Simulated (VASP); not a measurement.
Runs of VASP 6.6.1 on CsBr. The structure is that of space group Pm-3m (No. 221), or close to it. The cells are those of the table. 

| level | potentials or basis | cell | smearing | gap on the mesh (eV) | pressure (GPa) |
| --- | --- | --- | --- | --- | --- |
| LDA | VASP PAW LDA potentials, release 64 (Cs_sv, Br) | a = 4.354 Å, 2 atoms | fermi-dirac 0.05 eV | (b) | (a) |
| PBE | VASP PAW PBE potentials, release 64 (Cs_sv, Br) | a = 4.326 Å, 2 atoms | fermi-dirac 0.025 eV | 4.41 | 0.7 |
| PBEsol | VASP PAW PBE potentials, release 64 (Cs_sv, Br) | a = 4.326 Å, 2 atoms | fermi-dirac 0.05 eV | 4.22 | -0.7 |
| LDA | VASP PAW LDA potentials, release 64 (Cs_sv, Br) | a = 4.297 Å, 2 atoms | fermi-dirac 0.05 eV | 4.12 | -1.7 |
| PBEsol | VASP PAW PBE potentials, release 64 (Cs_sv, Br) | a = 4.237 Å, 2 atoms | fermi-dirac 0.05 eV | 4.45 | 0.1 |
| PBE | VASP PAW PBE potentials, release 64 (Cs_sv, Br) | a = 4.326 Å, 2 atoms | fermi-dirac 0.01 eV | 4.41 | 0.7 |
| LDA | VASP PAW LDA potentials, release 64 (Cs_sv, Br) | a = 4.267 Å, 2 atoms | fermi-dirac 0.05 eV | 4.19 | -1.5 |
| LDA | VASP PAW LDA potentials, release 64 (Cs_sv, Br) | a = 4.237 Å, 2 atoms | fermi-dirac 0.05 eV | 4.27 | -1.2 |
| LDA | VASP PAW LDA potentials, release 64 (Cs_sv, Br) | a = 4.326 Å, 2 atoms | fermi-dirac 0.05 eV | 4.03 | -1.9 |

Alike in all rows: task single point; no spin polarisation; k mesh 6 × 6 × 6; cutoff (eV) 500.

Question: Fill in the values left out.

Answer: (a) -2.1; (b) 3.96.

Caveats: spin-orbit coupling is left out, which moves the levels of the heavy elements; the PAW data sets were made with another functional, which shifts forces and pressure a little (at least some runs).

A k mesh can miss the band edges, and the runs leave out spin-orbit coupling on Br, Cs.

Wall-clock times with 2 atoms in the input: PBE single point (2 runs), 15 to 16 s each on one MPI rank of Intel Xeon 6975P-C (Granite Rapids); LDA single point (5 runs), 19 to 23 s each on one MPI rank of Intel Xeon Platinum 8259CL (Skylake/Cascade Lake); PBEsol single point (2 runs), 21 to 22 s each on one MPI rank of Intel Xeon Platinum 8259CL (Skylake/Cascade Lake). Launch command: `mpirun -np 1 vasp_std > vasp.out`. This isn't a like-for-like benchmark. The hosts were shared with other jobs, which can slow a run.
